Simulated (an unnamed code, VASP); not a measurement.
**One calculation of Bi, two programs**

The input INCAR:

```
PREC     = Accurate       # precision mode
ENCUT    = 520            # plane-wave cutoff, eV
EDIFF    = 1E-6           # SCF threshold, eV
ISMEAR   = 0              # smearing method
SIGMA    = 0.15           # smearing width, eV
LREAL    = False          # projectors in reciprocal space
LASPH    = True           # aspherical terms in the spheres
NELM     = 100            # most SCF steps
ALGO     = Fast           # electronic algorithm
ISIF     = 2              # what is computed and relaxed
LWAVE    = False          # write WAVECAR
LCHARG   = True           # write CHGCAR
GGA      = PS             # functional
LELF     = True           # ELF
LVHAR    = True         
NBANDS   = 22             # bands
```

File KPOINTS:

```
regular mesh
0
Gamma
  12 12 12
```

POSCAR

```
Bi
1.0
    2.3411896687      1.3516864855      3.8946900000
   -2.3411896687      1.3516864855      3.8946900000
    0.0000000000     -2.7033729709      3.8946900000
Bi
2
Direct
    0.2338900000      0.2338900000      0.2338900000
    0.7661100000      0.7661100000      0.7661100000
```

Input for the unnamed code:

```yaml
crystal:
  lattice:
    - [2.3411896687, 1.3516864855, 3.89469]
    - [-2.3411896687, 1.3516864855, 3.89469]
    - [0.0, -2.7033729709, 3.89469]
  atoms:
    - { symbol: Bi, position: [0.23389, 0.23389, 0.23389] }
    - { symbol: Bi, position: [0.76611, 0.76611, 0.76611] }
basis:
  ecutwfc: 420
kpoints:
  mp_grid: { grid: [12, 12, 12] }
hamiltonian:
  xc: pbesol
scf:
  occupations: { method: gaussian, width: 0.15 }
output:
  forces: true
  stress: true
  eigenvalues: true
```

Change from the starting cell: strain +0.030 along x and y, -0.015 along z, atoms carried along.

Alike in both runs: task single point; functional PBEsol; k mesh 12 × 12 × 12; occupations gaussian, width 0.15 eV; no spin polarisation.

|  | VASP | unnamed code |
| --- | --- | --- |
| version | VASP 6.6.1 | unnamed code |
| potentials or method | VASP PAW PBE potentials, release 64 (Bi_d) | scalar-relativistic, plane waves, PAW |
| plane-wave cutoff (eV) | 520 | 420 |
| valence electrons in the cell | 30 | 30 |

|  | VASP | unnamed code | unnamed code less VASP |
| --- | --- | --- | --- |
| gap on the k mesh at the Fermi level (eV) | none | none | - |
| pressure (GPa) | -2.7 | -2.7 | +0.05 |
| traceless stress, the component that is largest in VASP (GPa) | 1.11 | 1.11 | +0.001 |
| rms of the force components (eV/Å) | 0.009 | 0.006 | -0.0033 |

VASP's potentials were made for PBE, not for PBEsol. Atom by atom the forces differ by 0.003 eV/Å (rms over components). A gap of «none» marks a metal or a gap that the smearing closes.

Spin-orbit coupling is off throughout.

Run times:

- unnamed code: 14 s of wall time on 1 thread of an Arm Neoverse V1, started by `dft run input.yaml --threads 1 --pin off --max-ram 2560MiB --backend cpu --events-out ev --progress --plain --runs-dir out`.

Each time is that of a single run on a shared host, so it is rough. A time includes anything else that the run computed. The unnamed code was a development build. These times show the scale of the cost.
